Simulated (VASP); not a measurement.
Write the native input for VASP 6.6.1 that does the following.

```
Task                   : single point
Functional             : PBEsol
Potentials or basis    : VASP PAW PBE potentials, release 64 (Al, Pt)
Cutoff                 : 500 eV
k mesh                 : 8 × 8 × 8
Occupations            : gaussian, width 0.1 eV
Spin                   : no spin polarisation
Dipole correction      : no
Further INCAR settings : ALGO = Normal; EDIFF = 1e-06; NBANDS = 36
```

The structure of AlPt lies in POSCAR:

```
AlPt
1.0
    4.8789320700      0.0000000000      0.0000000000
    0.0000000000      4.8789320700      0.0000000000
    0.0000000000      0.0000000000      4.8789320700
Al Pt
4 4
Direct
    0.8440746030      0.8440746030      0.8440746030
    0.6559253970      0.1559253970      0.3440746030
    0.3440746030      0.6559253970      0.1559253970
    0.1559253970      0.3440746030      0.6559253970
    0.1539980078      0.1539980078      0.1539980078
    0.3460019922      0.8460019922      0.6539980078
    0.6539980078      0.3460019922      0.8460019922
    0.8460019922      0.6539980078      0.3460019922
```

The input as run:

INCAR

```
SYSTEM = AlPt
PREC = Accurate ; ENCUT = 500
EDIFF = 1E-6 ; ISMEAR = 0
SIGMA = 0.1 ; LREAL = .FALSE.
LASPH = .TRUE. ; NELM = 120
ALGO = Normal ; ISIF = 2
LWAVE = .FALSE. ; LCHARG = .FALSE.
GGA = PS ; NBANDS = 36
GGA_COMPAT = .FALSE.
```

KPOINTS

```
Automatic mesh
0
G
  8 8 8
  0 0 0
```

Potentials or basis: VASP PAW PBE potentials, release 64 (Al, Pt).

Command:

```sh
$ cat potpaw_PBE.64/Al/POTCAR potpaw_PBE.64/Pt/POTCAR > POTCAR
$ mpirun -np 1 vasp_std > vasp.out
```

Results of the run:

```yaml
Pressure: -1.4 GPa
Largest_force: 0.006 eV/Å
Band_gap_on_the_k_mesh: zero (bands 26 and 27 overlap by 1.15 eV)
```

Caveat: the PAW data sets were made with another functional, which shifts forces and pressure a little; spin-orbit coupling is left out, which moves the levels of the heavy elements.

Wall time 2.4 min on 1 thread of Intel(R) Xeon(R) Processor (Emerald Rapids), with other jobs on the host, peak memory 0.29 GiB.
